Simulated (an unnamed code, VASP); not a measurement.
**One calculation of CdTe, two programs**

```
Cd Te
1.0
     4.67805    0.00000    0.00000
     0.00000    6.61577    0.00000
     0.00000    0.00000   20.67810
Cd Te
3 3
Direct
  0.25000 0.08509 0.41096
  0.75000 0.66989 0.50000
  0.25000 0.08508 0.58904
  0.75000 0.87559 0.37809
  0.25000 0.40876 0.50000
  0.75000 0.87558 0.62191
```

Alike in both runs: functional PBE; k mesh 6 × 4 × 1; occupations fermi-dirac, width 0.02 eV; no spin polarisation.

The unnamed code relaxed the structure, and its values are those at the end. VASP's run is a single point on that final structure, the one shown.

```csv
,VASP,unnamed code
version,VASP 6.6.1,unnamed code
potentials or method,"VASP PAW PBE potentials, release 64 (Cd, Te), cutoff 520 eV","all-electron LAPW, scalar-relativistic"
```

```csv
,VASP,unnamed code,unnamed code less VASP
gap on the k mesh at the Fermi level (eV),1.46,1.47,+0.008
rms of the force components (eV/Å),0.007,0.002,-0.0052
```

The unnamed code ran all-electron here, and VASP with PAW potentials.

Spin-orbit coupling is off throughout.

Run times:

|  | unnamed code | VASP |
| --- | --- | --- |
| wall time | 8.7 min | not given |
| run on | 2 threads | 1 core |
| processor | Arm Neoverse V1 | AMD EPYC 9R45 (Zen 5) |
| launch command | `dft run input.yaml --threads 2 --pin off --max-ram 4096MiB --backend cpu --events-out ev --progress --plain --runs-dir out` | `mpirun -np 1 vasp_std > vasp.out` |

Each run was timed once on a shared host, so it is rough. The unnamed code's time covers its whole relaxation, of 3 steps. The unnamed code was a development build.
